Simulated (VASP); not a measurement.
# NbH2 (Fm-3m) in VASP: a series of runs, part 2 of 2

VASP 6.6.1. Earlier steps stand in the parts before.

**4. Relaxation of cell and atoms, r2SCAN**

This run uses another cell than the first one, of 7.92 Å³/atom.

POSCAR

```
NbH2
1.0
    0.0000000000      2.2815000000      2.2815000000
    2.2815000000      0.0000000000      2.2815000000
    2.2815000000      2.2815000000      0.0000000000
Nb H
1 2
Direct
    0.0000000000      0.0000000000      0.0000000000
    0.2500000000      0.2500000000      0.2500000000
    0.7500000000      0.7500000000      0.7500000000
```

INCAR.step1

```
SYSTEM = NbH2
  ALGO = Normal
  EDIFF = 1E-4
  ENCUT = 600
  GGA = PE
  ISMEAR = -1
  LASPH = .TRUE.
  LCHARG = .FALSE.
  LREAL = .FALSE.
  LWAVE = .TRUE.
  NELM = 60
  PREC = Accurate
  SIGMA = 0.1
```

INCAR.step2

```
SYSTEM = NbH2
  ALGO = Normal
  EDIFF = 1E-6
  EDIFFG = -0.01
  ENCUT = 600
  IBRION = 2
  ISIF = 3
  ISMEAR = -1
  ISTART = 1
  LASPH = .TRUE.
  LCHARG = .FALSE.
  LMIXTAU = .TRUE.
  LREAL = .FALSE.
  LWAVE = .FALSE.
  METAGGA = R2SCAN
  NELM = 60
  NSW = 80
  PREC = Accurate
  SIGMA = 0.1
```

KPOINTS

```
k-points
0
G
  12 12 12
  0 0 0
```

Potentials or basis: VASP PAW PBE potentials, release 64 (Nb_sv, H).

Started as:

```
$ cat potpaw_PBE.64/Nb_sv/POTCAR potpaw_PBE.64/H/POTCAR > POTCAR
$ cp INCAR.step1 INCAR
$ mpirun -np 1 vasp_std > vasp.out
$ cp INCAR.step2 INCAR
$ mpirun -np 1 vasp_std > vasp.out
```

OUTCAR:

```text
SYSTEM = NbH2
   EDIFF = 1E-6
   EDIFFG = -0.01
   ENCUT = 600
   IBRION = 2
   ISIF = 3
   ISMEAR = -1
   ISTART = 1
   LASPH = .TRUE.
   LREAL = .FALSE.
   METAGGA = R2SCAN
   NELM = 60
   NSW = 80
   PREC = Accurate

 ion  position               nearest neighbor table
   1  0.000  0.000  0.000-
   2  0.250  0.250  0.250-
   3  0.750  0.750  0.750-

  LATTYP: Found a face centered cubic cell.
 ALAT       =     4.5630000000

  Lattice vectors:

 A1 = (   0.0000000000,   2.2815000000,   2.2815000000)
 A2 = (   2.2815000000,   0.0000000000,   2.2815000000)
 A3 = (   2.2815000000,   2.2815000000,   0.0000000000)

Analysis of symmetry for initial positions (statically):
=====================================================================
 Subroutine PRICEL returns:
 Original cell was already a primitive cell.

 Routine SETGRP: Setting up the symmetry group for a
 face centered cubic supercell.

 Subroutine GETGRP returns: Found 48 space group operations
 (whereof 48 operations were pure point group operations)
 out of a pool of 48 trial point group operations.

The static configuration has the point symmetry O_h .

Analysis of symmetry for dynamics (positions and initial velocities):
=====================================================================
 Subroutine PRICEL returns:
 Original cell was already a primitive cell.

 Routine SETGRP: Setting up the symmetry group for a
 face centered cubic supercell.

 Subroutine GETGRP returns: Found 48 space group operations
 (whereof 48 operations were pure point group operations)
 out of a pool of 48 trial point group operations.

The dynamic configuration has the point symmetry O_h .

 Subroutine INISYM returns: Found 48 space group operations
 (whereof 48 operations are pure point group operations),
 and found     1 'primitive' translations

----------------------------------------------------------------------------------------

                                     Primitive cell

  volume of cell :      23.7515

  direct lattice vectors                    reciprocal lattice vectors
     0.000000000  2.281500000  2.281500000    -0.219154065  0.219154065  0.219154065
     2.281500000  0.000000000  2.281500000     0.219154065 -0.219154065  0.219154065
     2.281500000  2.281500000  0.000000000     0.219154065  0.219154065 -0.219154065

  length of vectors
     3.226528243  3.226528243  3.226528243     0.379585976  0.379585976  0.379585976

  position of ions in fractional coordinates (direct lattice)
     0.000000000  0.000000000  0.000000000
     0.250000000  0.250000000  0.250000000
     0.750000000  0.750000000  0.750000000

  ion indices of the primitive-cell ions
   primitive index   ion index
                 1           1
                 2           2
                 3           3

----------------------------------------------------------------------------------------

 KPOINTS: k-points

Automatic generation of k-mesh.
 Grid dimensions read from file:
 generate k-points for:   12   12   12

 Generating k-lattice:

[... 49 lines left out ...]
   NGX,Y,Z   is equivalent  to a cutoff of  14.43, 14.43, 14.43 a.u.
   NGXF,Y,Z  is equivalent  to a cutoff of  28.85, 28.85, 28.85 a.u.
 SYSTEM =  NbH2
   PREC   = accura    normal or accurate (medium, high low for compatibility)
   ISTART =      1    job   : 0-new  1-cont  2-samecut
   ICHARG =      0    charge: 1-file 2-atom 10-const
   ISPIN  =      1    spin polarized calculation?
   LNONCOLLINEAR =      F non collinear calculations
   LSORBIT =      F    spin-orbit coupling
   LASPH  =      T    aspherical Exc in radial PAW
   ENCUT  =  600.0 eV  44.10 Ry    6.64 a.u.   6.44  6.44  6.44*2*pi/ulx,y,z
   NELM   =     60;   NELMIN=  2; NELMDL=  0     # of ELM steps
   EDIFF  = 0.1E-05   stopping-criterion for ELM
   LREAL  =      F    real-space projection
   EDIFFG = -.1E-01   stopping-criterion for IOM
   NSW    =     80    number of steps for IOM
   IBRION =      2    ionic relax: 0-MD 1-quasi-New 2-CG
   NFREE  =      1    steps in history (QN), initial steepest desc. (CG)
   ISIF   =      3    stress and relaxation
   ISYM   =      2    0-nonsym 1-usesym 2-fastsym
   POTIM  = 0.5000    time-step for ionic-motion
   TEBEG  =    0.0;   TEEND  =   0.0 temperature during run
   PSTRESS=    0.0 pullay stress
   NELECT =      15.0000    total number of electrons
   NUPDOWN=      -1.0000    fix difference up-down
   EMIN   =  10.00;   EMAX   =-10.00  energy-range for DOS
   EFERMI =   0.00;   METHOD = LEGACY
   ISMEAR =    -1;   SIGMA  =   0.10  broadening in eV -4-tet -1-fermi 0-gaus
   EFERMI_NEDOS =   21; number of points for ismear=-14 and -15
   IALGO  =     38    algorithm
   IMIX   =      4    mixing-type and parameters
     AMIX     =   0.40;   BMIX     =  1.00
     AMIX_MAG =   1.60;   BMIX_MAG =  1.00
  volume/ion in A,a.u.               =       7.92        53.43
  Fermi-wavevector in a.u.,A,eV,Ry     =   1.404564  2.654241 26.841563  1.972799
  Thomas-Fermi vector in A             =   2.527113
   LORBIT       =      0    0 simple, 1 ext, 2 COOP (PROOUT), +10 PAW based schemes
   METAGGA = R2SCAN    functional components
   LHFCALC =     F    Hartree Fock is set to
   AEXX    =    0.0000 exact exchange contribution
   IVDW    =     0    specifies the selected vdW correction
   LEPSILON=     F    determine dielectric tensor
   LRPA    =     F    only Hartree local field effects (RPA)
 conjugate gradient relaxation of ions
 non-spin polarized calculation
  energy-cutoff  :      600.00
  volume of cell :       23.75
 maximum number of plane-waves:       821
 NGX is ok and might be reduce to    28

--------------------------------------- Ionic step        1  -------------------------------------------

 number of electron      15.0000000 magnetization

 Free energy of the ion-electron system (eV)
  ---------------------------------------------------
  ext. energy  EPLUGINS =         0.00000000
  ---------------------------------------------------
  free energy    TOTEN  =       -32.58028166 eV

  energy without entropy =      -32.54551593  energy(sigma->0) =      -32.56289880

------------------------ aborting loop because EDIFF is reached ----------------------------------------

  FORCE on cell =-STRESS in cart. coord.  units (eV):
  Direction    XX          YY          ZZ          XY          YZ          ZX
  --------------------------------------------------------------------------------------
  -------------------------------------------------------------------------------------
  Total       -0.2918835     -0.2918835     -0.2918835      0.0000000     -0.0000000      0.0000000
  in kB      -19.6892282    -19.6892282    -19.6892282      0.0000000     -0.0000000      0.0000000
  external PRESSURE =     -19.6892282 kB  Pullay stress =       0.0000000 kB
[... 61 lines left out ...]
--------------------------------------- Ionic step        3  -------------------------------------------

 number of electron      15.0000000 magnetization

 Free energy of the ion-electron system (eV)
  ---------------------------------------------------
  ext. energy  EPLUGINS =         0.00000000
  ---------------------------------------------------
  free energy    TOTEN  =       -32.58186100 eV

  energy without entropy =      -32.54756265  energy(sigma->0) =      -32.56471182

 E-fermi :  10.2201     XC(G=0): -13.0002

 val. band max:       10.2104904400   @ k =   0.2500   0.1667   0.0000
 cond. band min:      10.2478487235   @ k =   0.1667   0.1667   0.0000
 fundamental gap:      0.0373582835
 Fermi energy:        10.2200845096

 k-point     1 :       0.0000    0.0000    0.0000
  band No.  band energies     occupation
      1     -47.1285      2.00000
      2     -22.1642      2.00000
      3     -22.1642      2.00000
      4     -22.1641      2.00000
      5      -1.2064      2.00000
      6       8.6495      2.00000
      7       8.7877      2.00000
      8       8.7877      2.00000
      9       8.7877      2.00000
     10      11.5461      0.00000
     11      11.5461      0.00000
[... 309 lines left out ...]
 k-point    24 :      -0.4167    0.1667    0.0000
  band No.  band energies     occupation
      1     -47.0219      2.00000
      2     -22.8452      2.00000
      3     -22.3992      2.00000
      4     -22.2827      2.00000
      5       1.7903      2.00000
      6       4.1785      2.00000
      7       8.1046      2.00000
      8       9.6016      1.99589
      9      12.5250      0.00000
     10      13.6853      0.00000
     11      16.3057      0.00000

 [... further k-points ...]

------------------------ aborting loop because EDIFF is reached ----------------------------------------

  FORCE on cell =-STRESS in cart. coord.  units (eV):
  Direction    XX          YY          ZZ          XY          YZ          ZX
  --------------------------------------------------------------------------------------
  -------------------------------------------------------------------------------------
  Total       -0.0001419     -0.0001419     -0.0001419      0.0000000      0.0000000     -0.0000000
  in kB       -0.0096783     -0.0096783     -0.0096783      0.0000000      0.0000000     -0.0000000
  external PRESSURE =      -0.0096783 kB  Pullay stress =       0.0000000 kB
[... 18 lines left out ...]
  FREE ENERGIE OF THE ION-ELECTRON SYSTEM (eV)
  ---------------------------------------------------
  free  energy   TOTEN  =       -32.5818609959 eV

  energy  without entropy=      -32.5475626535  energy(sigma->0) =      -32.56471182

 reached required accuracy - stopping structural energy minimisation
```

Wall time 2.2 min (1 thread of Intel Xeon 6975P-C (Granite Rapids), shared host); peak memory 0.19 GiB.

Results:

- Free energy: -32.5819 eV
- Relaxed volume: 7.83 Å³/atom
- Relaxed cell: a = 3.215 Å, b = 3.215 Å, c = 3.215 Å, α = 60.00°, β = 60.00°, γ = 60.00°
- Space group after relaxing (to 0.1 Å): Fm-3m (No. 225)
- Energy gained by relaxing: 0.5 meV/atom
- Ionic steps: 3
- Pressure after relaxing: 0.0 GPa
- Band gap on the k mesh: zero (an odd number of electrons rules out a gap without spin polarisation)

Step by step:
```csv
step,energy change (eV),largest force (eV/Å),pressure (GPa),volume (Å³)
1,0.0000,0.0000,-1.97,23.75
2,-0.0014,0.0000,0.63,23.42
3,-0.0016,0.0000,0.00,23.50
```

Final structure:
```xyz
3
Lattice="0.0000 2.2733 2.2733 2.2733 0.0000 2.2733 2.2733 2.2733 0.0000" Properties=species:S:1:pos:R:3 pbc="T T T"
Nb    0.0000    0.0000    0.0000
H     1.1367    1.1367    1.1367
H     3.4100    3.4100    3.4100
```

Caveat: the PAW data sets were made with another functional, which shifts forces and pressure a little; an odd number of electrons without spin polarisation forces a metal; a magnetic or distorted state may lie lower.

**5. Relaxation of the atoms, r2SCAN**

This run uses another cell than the first one, of 7.37 Å³/atom.

POSCAR

```
NbH2
1.0
    0.0000000000      2.2279134000      2.2279134000
    2.2279134000      0.0000000000      2.2279134000
    2.2279134000      2.2279134000      0.0000000000
Nb H
1 2
Direct
    0.0000000000      0.0000000000      0.0000000000
    0.2500000000      0.2500000000      0.2500000000
    0.7500000000      0.7500000000      0.7500000000
```

INCAR.step1

```
SYSTEM = NbH2
  PREC = Accurate
  ENCUT = 520
  ISMEAR = -1
  SIGMA = 0.1
  LREAL = .False.
  LASPH = .True.
  NELM = 80
  GGA = PE
  ALGO = Normal
  EDIFF = 1E-4
  LWAVE = .True.
  LCHARG = .False.
```

INCAR.step2

```
SYSTEM = NbH2
  PREC = Accurate
  ENCUT = 520
  EDIFF = 1E-6
  ISMEAR = -1
  SIGMA = 0.1
  LREAL = .False.
  LASPH = .True.
  NELM = 80
  ALGO = Normal
  ISIF = 2
  LWAVE = .False.
  LCHARG = .False.
  METAGGA = R2SCAN
  LMIXTAU = .True.
  IBRION = 2
  NSW = 50
  EDIFFG = -0.01
  ISTART = 1
```

KPOINTS

```
Automatic mesh
0
Gamma
  13 13 13
  0 0 0
```

Potentials or basis: VASP PAW PBE potentials, release 64 (Nb_sv, H).

Started as:

```
$ cat potpaw_PBE.64/Nb_sv/POTCAR potpaw_PBE.64/H/POTCAR > POTCAR
$ cp INCAR.step1 INCAR
$ mpirun -np 1 vasp_std > vasp.out
$ cp INCAR.step2 INCAR
$ mpirun -np 1 vasp_std > vasp.out
```

OUTCAR:

```text
SYSTEM = NbH2
   PREC = Accurate
   ENCUT = 520
   EDIFF = 1E-6
   ISMEAR = -1
   LREAL = .False.
   LASPH = .True.
   NELM = 80
   ISIF = 2
   METAGGA = R2SCAN
   IBRION = 2
   NSW = 50
   EDIFFG = -0.01
   ISTART = 1

 ion  position               nearest neighbor table
   1  0.000  0.000  0.000-   3 1.93   3 1.93   3 1.93   2 1.93   2 1.93   2 1.93   3 1.93   2 1.93

   2  0.250  0.250  0.250-   1 1.93   1 1.93   1 1.93   1 1.93
   3  0.750  0.750  0.750-   1 1.93   1 1.93   1 1.93   1 1.93

  LATTYP: Found a face centered cubic cell.
 ALAT       =     4.4558268000

  Lattice vectors:

 A1 = (   0.0000000000,   2.2279134000,   2.2279134000)
 A2 = (   2.2279134000,   0.0000000000,   2.2279134000)
 A3 = (   2.2279134000,   2.2279134000,   0.0000000000)

Analysis of symmetry for initial positions (statically):
=====================================================================
 Subroutine PRICEL returns:
 Original cell was already a primitive cell.

 Routine SETGRP: Setting up the symmetry group for a
[... 182 lines left out ...]
      4     -21.2529      2.00000
      5      -0.7671      2.00000
      6       9.3241      2.00000
      7       9.4584      2.00000
      8       9.4584      2.00000
      9       9.4584      2.00000
     10      12.4512      0.00000
     11      12.4512      0.00000
[... 309 lines left out ...]
 k-point    24 :       0.4615    0.1538    0.0000
  band No.  band energies     occupation
      1     -46.1461      2.00000
      2     -22.0667      2.00000
      3     -21.4750      2.00000
      4     -21.4099      2.00000
      5       2.1522      2.00000
      6       4.6809      2.00000
      7       8.8339      2.00000
      8      10.3327      1.99708
      9      13.6021      0.00000
     10      14.0846      0.00000
     11      17.9240      0.00000

 [... further k-points ...]

------------------------ aborting loop because EDIFF is reached ----------------------------------------

  FORCE on cell =-STRESS in cart. coord.  units (eV):
  Direction    XX          YY          ZZ          XY          YZ          ZX
  --------------------------------------------------------------------------------------
  -------------------------------------------------------------------------------------
  Total        1.7332865      1.7332865      1.7332865      0.0000000      0.0000000      0.0000000
  in kB      125.5613628    125.5613628    125.5613628      0.0000000      0.0000000      0.0000000
  external PRESSURE =     125.5613628 kB  Pullay stress =       0.0000000 kB

 VOLUME and BASIS-vectors are now :
 -----------------------------------------------------------------------------
  energy-cutoff  :      520.00
  volume of cell :       22.12
      direct lattice vectors                 reciprocal lattice vectors
     0.000000000  2.227913400  2.227913400    -0.224425240  0.224425240  0.224425240
     2.227913400  0.000000000  2.227913400     0.224425240 -0.224425240  0.224425240
     2.227913400  2.227913400  0.000000000     0.224425240  0.224425240 -0.224425240

 POSITION                                       TOTAL-FORCE (eV/Angst)
 -----------------------------------------------------------------------------------
      0.00000      0.00000      0.00000         0.000000     -0.000000     -0.000000
      1.11396      1.11396      1.11396        -0.000000      0.000000      0.000000
      3.34187      3.34187      3.34187         0.000000     -0.000000     -0.000000
 -----------------------------------------------------------------------------------
    total drift:                               -0.000000      0.000000      0.000000

  FREE ENERGIE OF THE ION-ELECTRON SYSTEM (eV)
  ---------------------------------------------------
  free  energy   TOTEN  =       -32.5294918200 eV

  energy  without entropy=      -32.4984181116  energy(sigma->0) =      -32.51395497

 reached required accuracy - stopping structural energy minimisation
```

OUTCAR.step1:

```text
SYSTEM = NbH2
   PREC = Accurate
   ENCUT = 520
   ISMEAR = -1
   LREAL = .False.
   LASPH = .True.
   NELM = 80
[... 559 lines left out ...]
      0.00000      0.00000      0.00000        -0.000000     -0.000000     -0.000000
      1.11396      1.11396      1.11396        -0.000000     -0.000000     -0.000000
      3.34187      3.34187      3.34187         0.000000      0.000000      0.000000
 -----------------------------------------------------------------------------------
    total drift:                               -0.000000      0.000000      0.000000

  FREE ENERGIE OF THE ION-ELECTRON SYSTEM (eV)
  ---------------------------------------------------
  free  energy   TOTEN  =       -17.6737483384 eV

  energy  without entropy=      -17.6413355312  energy(sigma->0) =      -17.65754193
```

OSZICAR.step1:

```text
N       E                     dE             d eps       ncg     rms          rms(c)
DAV:   1     0.129924544310E+03    0.12992E+03   -0.83352E+03  1848   0.135E+03
DAV:   2    -0.123003784826E+02   -0.14222E+03   -0.13694E+03  2028   0.471E+02
DAV:   3    -0.187098995174E+02   -0.64095E+01   -0.59503E+01  2845   0.834E+01
DAV:   4    -0.190494423443E+02   -0.33954E+00   -0.33599E+00  2633   0.173E+01
DAV:   5    -0.190618808418E+02   -0.12438E-01   -0.12413E-01  2935   0.278E+00    0.102E+01
DAV:   6    -0.178334345064E+02    0.12284E+01   -0.22477E+00  2957   0.175E+01    0.332E+00
DAV:   7    -0.176761266570E+02    0.15731E+00   -0.55443E-01  3006   0.760E+00    0.867E-01
DAV:   8    -0.176737948709E+02    0.23318E-02   -0.31263E-02  2679   0.251E+00    0.289E-01
DAV:   9    -0.176737810685E+02    0.13802E-04   -0.34238E-03  3208   0.689E-01    0.782E-02
DAV:  10    -0.176737483384E+02    0.32730E-04   -0.26788E-04  2160   0.195E-01
   1 F= -.17673748E+02 E0= -.17657542E+02  d E =-.324128E-01
```

It took 26 s on 1 thread of Intel Xeon 6975P-C (Granite Rapids), shared host; peak memory 0.15 GiB.

What came out:

| Quantity | Value |
| --- | --- |
| Free energy | -32.5295 eV |
| Pressure after relaxing | 12.6 GPa |
| Band gap on the k mesh | zero (an odd number of electrons rules out a gap without spin polarisation) |

Final structure:
```
CELL_PARAMETERS angstrom
0.00000 2.22791 2.22791
2.22791 0.00000 2.22791
2.22791 2.22791 0.00000
ATOMIC_POSITIONS crystal
Nb 0.00000 0.00000 0.00000
H 0.25000 0.25000 0.25000
H 0.75000 0.75000 0.75000
```

Levels at points of the mesh, in eV from the Fermi level:
| k point | band 4 | band 5 | band 6 | band 7 | band 8 | band 9 | band 10 | band 11 |
| --- | --- | --- | --- | --- | --- | --- | --- | --- |
| (0.00, 0.00, 0.00) | -32.24 | -11.75 | -1.66 | -1.53 | -1.53 | -1.53 | 1.47 | 1.47 |

Caveat: the relaxation stopped at its first step, so nothing moved; the PAW data sets were made with another functional, which shifts forces and pressure a little; an odd number of electrons without spin polarisation forces a metal; a magnetic or distorted state may lie lower.

**6. Overview**

| task | cell | k mesh | cutoff (eV) | gap on the mesh (eV) | pressure (GPa) |
| --- | --- | --- | --- | --- | --- |
| single point | a = 3.259 Å, angles 60.0°, 3 atoms | 13 × 13 × 13 | 520 | none | -7.1 |
| single point | a = 3.279 Å, angles 60.0°, 3 atoms | 13 × 13 × 13 | 520 | none | -9.9 |
| relaxation of cell and atoms | relaxed from a = 3.227 Å, angles 60.0°, 3 atoms | 12 × 12 × 12 | 600 | none | 0.0 |
| relaxation of the atoms | atoms relaxed from a = 3.151 Å, angles 60.0°, 3 atoms | 13 × 13 × 13 | 520 | none | 12.6 |

Alike in all rows: level r2SCAN; potentials or basis VASP PAW PBE potentials, release 64 (Nb_sv, H); no spin polarisation; smearing fermi-dirac 0.1 eV.

Caveats: the PAW data sets were made with another functional, which shifts forces and pressure a little; an odd number of electrons without spin polarisation forces a metal; a magnetic or distorted state may lie lower; the cell stands under tension (at least some runs); the relaxation stopped at its first step, so nothing moved (at least some runs).

Absolute energies hang on the potentials; compare differences alone.

The gap in the log of VASP goes by the Fermi energy; the results here count the filled bands.